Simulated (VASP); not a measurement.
# ZrC (Fm-3m) in VASP: further runs, part 2 of 2

VASP 6.6.1.

### 4 Single point, PBE

File INCAR:

```
PREC = Accurate ; ENCUT = 600
EDIFF = 1E-6 ; ISMEAR = 0
SIGMA = 0.1 ; LREAL = F
LASPH = T ; NELM = 120
ALGO = Normal ; ISIF = 2
LWAVE = F ; LCHARG = T
GGA = PE ; LELF = T
LVHAR = T ; NBANDS = 15
GGA_COMPAT = F
```

File KPOINTS:

```
regular mesh
0
Gamma
  16 16 16
```

File POSCAR:

```
ZrC
1.0
    0.0000000000      2.3502110000      2.3502110000
    2.3502110000      0.0000000000      2.3502110000
    2.3502110000      2.3502110000      0.0000000000
Zr C
1 1
Direct
    0.5000000000      0.5000000000      0.5000000000
    0.0000000000      0.0000000000      0.0000000000
```

Potentials or basis: VASP PAW PBE potentials, release 64 (Zr_sv, C).

On the command line:

```bash
$ cat potpaw_PBE.64/Zr_sv/POTCAR potpaw_PBE.64/C/POTCAR > POTCAR
$ mpirun -np 1 vasp_std > vasp.out
```

OUTCAR:

```text
PREC = Accurate
   ENCUT = 600
   EDIFF = 1E-6
   ISMEAR = 0
   LREAL = F
   LASPH = T
   NELM = 120
   ISIF = 2
   GGA = PE

 ion  position               nearest neighbor table
   1  0.500  0.500  0.500-   2 2.35   2 2.35   2 2.35   2 2.35   2 2.35   2 2.35
   2  0.000  0.000  0.000-   1 2.35   1 2.35   1 2.35   1 2.35   1 2.35   1 2.35

  LATTYP: Found a face centered cubic cell.
 ALAT       =     4.7004220000

  Lattice vectors:

 A1 = (   0.0000000000,   2.3502110000,   2.3502110000)
 A2 = (   2.3502110000,   0.0000000000,   2.3502110000)
 A3 = (   2.3502110000,   2.3502110000,   0.0000000000)

Analysis of symmetry for initial positions (statically):
=====================================================================
 Subroutine PRICEL returns:
 Original cell was already a primitive cell.

 Routine SETGRP: Setting up the symmetry group for a
 face centered cubic supercell.

 Subroutine GETGRP returns: Found 48 space group operations
 (whereof 48 operations were pure point group operations)
 out of a pool of 48 trial point group operations.

The static configuration has the point symmetry O_h .

[... 173 lines left out ...]
      5      -1.6946      2.00000
      6      10.5468      0.00000
      7      10.5468      0.00000
      8      10.5468      0.00000
      9      10.7068      0.00000
     10      10.7068      0.00000
     11      10.7068      0.00000
     12      12.4250      0.00000
     13      12.4250      0.00000
     14      16.9200      0.00000
[... 401 lines left out ...]
      2     -16.2870      2.00000
      3     -16.2257      2.00000
      4     -16.2052      2.00000
      5      -1.4615      2.00000
      6       9.2204      2.00000
      7       9.4322      1.98327
      8       9.5782      1.25730
      9      10.8497      0.00000
     10      11.4716      0.00000
     11      11.5535      0.00000
     12      13.0485      0.00000
     13      13.9043      0.00000
     14      17.4276      0.00000
     15      20.7105      0.00000

 [... further k-points ...]

------------------------ aborting loop because EDIFF is reached ----------------------------------------

  FORCE on cell =-STRESS in cart. coord.  units (eV):
  Direction    XX          YY          ZZ          XY          YZ          ZX
  --------------------------------------------------------------------------------------
  -------------------------------------------------------------------------------------
  Total        0.2176797      0.2176797      0.2176797      0.0000000      0.0000000      0.0000000
  in kB       13.4331558     13.4331558     13.4331558      0.0000000      0.0000000      0.0000000
  external PRESSURE =      13.4331558 kB  Pullay stress =       0.0000000 kB

 VOLUME and BASIS-vectors are now :
 -----------------------------------------------------------------------------
  energy-cutoff  :      600.00
  volume of cell :       25.96
      direct lattice vectors                 reciprocal lattice vectors
     0.000000000  2.350211000  2.350211000    -0.212746855  0.212746855  0.212746855
     2.350211000  0.000000000  2.350211000     0.212746855 -0.212746855  0.212746855
     2.350211000  2.350211000  0.000000000     0.212746855  0.212746855 -0.212746855

 POSITION                                       TOTAL-FORCE (eV/Angst)
 -----------------------------------------------------------------------------------
      2.35021      2.35021      2.35021         0.000000      0.000000      0.000000
      0.00000      0.00000      0.00000         0.000000     -0.000000      0.000000
 -----------------------------------------------------------------------------------
    total drift:                                0.000000      0.000000      0.000000

  FREE ENERGIE OF THE ION-ELECTRON SYSTEM (eV)
  ---------------------------------------------------
  free  energy   TOTEN  =       -19.4623247448 eV

  energy  without entropy=      -19.4604153557  energy(sigma->0) =      -19.46137005
```

OSZICAR:

```text
N       E                     dE             d eps       ncg     rms          rms(c)
DAV:   1     0.110555475312E+03    0.11056E+03   -0.93518E+03  4358   0.120E+03
DAV:   2    -0.162886316328E+02   -0.12684E+03   -0.11841E+03  5512   0.304E+02
DAV:   3    -0.228073963740E+02   -0.65188E+01   -0.64767E+01  7283   0.582E+01
DAV:   4    -0.229302222657E+02   -0.12283E+00   -0.12276E+00  5308   0.585E+00
DAV:   5    -0.229317607359E+02   -0.15385E-02   -0.15384E-02  5652   0.548E-01    0.204E+01
DAV:   6    -0.195781943331E+02    0.33536E+01   -0.63770E+00  5106   0.227E+01    0.705E+00
DAV:   7    -0.194774202838E+02    0.10077E+00   -0.62634E-01  5001   0.595E+00    0.618E+00
DAV:   8    -0.195031307452E+02   -0.25710E-01   -0.34626E-01  5323   0.459E+00    0.526E+00
DAV:   9    -0.194637714462E+02    0.39359E-01   -0.64401E-02  4756   0.185E+00    0.103E+00
DAV:  10    -0.194623347415E+02    0.14367E-02   -0.67967E-03  5757   0.671E-01    0.818E-02
DAV:  11    -0.194623330566E+02    0.16849E-05   -0.17821E-04  4934   0.128E-01    0.547E-02
DAV:  12    -0.194623267149E+02    0.63416E-05   -0.48095E-06  5506   0.193E-02    0.167E-02
DAV:  13    -0.194623248316E+02    0.18833E-05   -0.27513E-06  5414   0.106E-02    0.430E-03
DAV:  14    -0.194623247448E+02    0.86829E-07   -0.11576E-07  2728   0.227E-03
   1 F= -.19462325E+02 E0= -.19461370E+02  d E =-.190939E-02
```

stdout:

```text
POSCAR found type information on POSCAR ZrC
 POSCAR found :  2 types and       2 ions
 scaLAPACK will be used
 LDA part: xc-table for (Slater+PW92), standard interpolation
 POSCAR, INCAR and KPOINTS ok, starting setup
 FFT: planning ... GRIDC
 FFT: planning ... GRID_SOFT
 FFT: planning ... GRID
 WAVECAR not read
 entering main loop
```

Wall time 63 s (1 thread of Intel Xeon 8481C, shared host); peak memory 0.21 GiB.

Results:

```
Free energy            : -19.4623 eV
Pressure               : 1.3 GPa
Band gap on the k mesh : zero (bands 8 and 9 overlap by 1.31 eV)
```

### 5 Single point, PBE

File INCAR:

```
PREC = Accurate
ENCUT = 600
EDIFF = 1E-6
ISMEAR = 0
SIGMA = 0.1
LREAL = F
LASPH = T
NELM = 120
ALGO = Normal
ISIF = 2
LWAVE = F
LCHARG = F
GGA = PE
NBANDS = 15
GGA_COMPAT = F
```

File KPOINTS:

```
Automatic mesh
0
Gamma
  26 26 26
```

POSCAR is that of step 4.

On the command line:

```bash
$ cat potpaw_PBE.64/Zr_sv/POTCAR potpaw_PBE.64/C/POTCAR > POTCAR
$ mpirun -np 1 vasp_std > vasp.out
```

It took 3.6 min on 1 thread of Intel Xeon 8481C, shared host; peak memory 0.37 GiB.

Results (log left out):

* Free energy: -19.4627 eV
* Pressure: 1.4 GPa
* Band gap on the k mesh: zero (bands 8 and 9 overlap by 1.30 eV)

Levels at points of the mesh, in eV from the Fermi level:
```
           k point  band 4  band 5  band 6  band 7  band 8  band 9  band 10  band 11  band 12  band 13
(0.00, 0.00, 0.00)  -25.83  -11.32    0.92    0.92    0.92    1.08     1.08     1.08     2.80     2.80
(0.50, 0.00, 0.00)  -25.91   -8.25   -5.31   -2.94   -2.94    4.49     4.49     5.32     6.52    10.12
(0.50, 0.50, 0.00)  -26.11  -10.16   -2.07   -1.77    0.05    0.05     4.44     5.65     5.65     7.98
```

### 6 Single point, PBE

File INCAR:

```
SYSTEM = ZrC
ALGO     = Normal         ! electronic algorithm
EDIFF    = 1E-6           ! SCF threshold, eV
ENCUT    = 600            ! plane-wave cutoff, eV
GGA      = PE             ! functional
GGA_COMPAT= .False.      
ISIF     = 2              ! what is computed and relaxed
ISMEAR   = 0              ! smearing method
LASPH    = .True.         ! aspherical terms in the spheres
LCHARG   = .False.        ! write CHGCAR
LREAL    = .False.        ! projectors in reciprocal space
LWAVE    = .False.        ! write WAVECAR
NBANDS   = 15             ! bands
NELM     = 120            ! most SCF steps
PREC     = Accurate       ! precision mode
SIGMA    = 0.1            ! smearing width, eV
```

File KPOINTS:

```
k-points
0
Gamma
  12 12 12
  0 0 0
```

POSCAR is that of step 5.

Potentials or basis: VASP PAW PBE potentials, release 64 (Zr_sv, C).

On the command line:

```bash
$ cat potpaw_PBE.64/Zr_sv/POTCAR potpaw_PBE.64/C/POTCAR > POTCAR
$ mpirun -np 1 vasp_std > vasp.out
```

OUTCAR:

```text
SYSTEM = ZrC
   EDIFF = 1E-6
   ENCUT = 600
   GGA = PE
   ISIF = 2
   ISMEAR = 0
   LASPH = .True.
   LREAL = .False.
   NELM = 120
   PREC = Accurate

 ion  position               nearest neighbor table
   1  0.500  0.500  0.500-   2 2.35   2 2.35   2 2.35   2 2.35   2 2.35   2 2.35
   2  0.000  0.000  0.000-   1 2.35   1 2.35   1 2.35   1 2.35   1 2.35   1 2.35

  LATTYP: Found a face centered cubic cell.
 ALAT       =     4.7004220000

  Lattice vectors:

 A1 = (   0.0000000000,   2.3502110000,   2.3502110000)
 A2 = (   2.3502110000,   0.0000000000,   2.3502110000)
 A3 = (   2.3502110000,   2.3502110000,   0.0000000000)

Analysis of symmetry for initial positions (statically):
=====================================================================
 Subroutine PRICEL returns:
 Original cell was already a primitive cell.

 Routine SETGRP: Setting up the symmetry group for a
 face centered cubic supercell.

 Subroutine GETGRP returns: Found 48 space group operations
 (whereof 48 operations were pure point group operations)
 out of a pool of 48 trial point group operations.

The static configuration has the point symmetry O_h .
[... 174 lines left out ...]
      5      -1.6935      2.00000
      6      10.5486      0.00000
      7      10.5486      0.00000
      8      10.5486      0.00000
      9      10.7059      0.00000
     10      10.7059      0.00000
     11      10.7059      0.00000
     12      12.4240      0.00000
     13      12.4240      0.00000
     14      16.9209      0.00000
[... 401 lines left out ...]
      2     -16.9711      2.00000
      3     -16.4395      2.00000
      4     -16.3156      2.00000
      5       0.9374      2.00000
      6       4.9529      2.00000
      7       6.9731      2.00000
      8       7.0194      2.00000
      9      13.3026      0.00000
     10      13.8645      0.00000
     11      14.4480      0.00000
     12      17.5931      0.00000
     13      19.0096      0.00000
     14      19.3114      0.00000
     15      22.9937      0.00000

 [... further k-points ...]

------------------------ aborting loop because EDIFF is reached ----------------------------------------

  FORCE on cell =-STRESS in cart. coord.  units (eV):
  Direction    XX          YY          ZZ          XY          YZ          ZX
  --------------------------------------------------------------------------------------
  -------------------------------------------------------------------------------------
  Total        0.2294732      0.2294732      0.2294732      0.0000000      0.0000000      0.0000000
  in kB       14.1609346     14.1609346     14.1609346      0.0000000      0.0000000      0.0000000
  external PRESSURE =      14.1609346 kB  Pullay stress =       0.0000000 kB

 VOLUME and BASIS-vectors are now :
 -----------------------------------------------------------------------------
  energy-cutoff  :      600.00
  volume of cell :       25.96
      direct lattice vectors                 reciprocal lattice vectors
     0.000000000  2.350211000  2.350211000    -0.212746855  0.212746855  0.212746855
     2.350211000  0.000000000  2.350211000     0.212746855 -0.212746855  0.212746855
     2.350211000  2.350211000  0.000000000     0.212746855  0.212746855 -0.212746855

 POSITION                                       TOTAL-FORCE (eV/Angst)
 -----------------------------------------------------------------------------------
      2.35021      2.35021      2.35021         0.000000      0.000000     -0.000000
      0.00000      0.00000      0.00000        -0.000000     -0.000000      0.000000
 -----------------------------------------------------------------------------------
    total drift:                                0.000000      0.000000      0.000000

  FREE ENERGIE OF THE ION-ELECTRON SYSTEM (eV)
  ---------------------------------------------------
  free  energy   TOTEN  =       -19.4617950087 eV

  energy  without entropy=      -19.4597599527  energy(sigma->0) =      -19.46077748
```

It took 20 s on 1 thread of Intel Xeon 8481C, shared host; peak memory 0.18 GiB.

What came out:

- Free energy: -19.4618 eV
- Pressure: 1.4 GPa
- Band gap on the k mesh: zero (bands 8 and 9 overlap by 1.31 eV)

### 7 Overview

```tsv
k mesh	gap on the mesh (eV)	pressure (GPa)
8 × 8 × 8	none	1.3
6 × 6 × 6	none	1.5
16 × 16 × 16	none	1.3
26 × 26 × 26	none	1.4
12 × 12 × 12	none	1.4
```

Alike in all rows: task single point; level PBE; potentials or basis VASP PAW PBE potentials, release 64 (Zr_sv, C); no spin polarisation; cell as given; cutoff (eV) 600; smearing gaussian 0.1 eV.

Caveats: some runs use coarse meshes.

Total energies depend on the potentials used, so only differences within one code and one set of settings carry meaning.
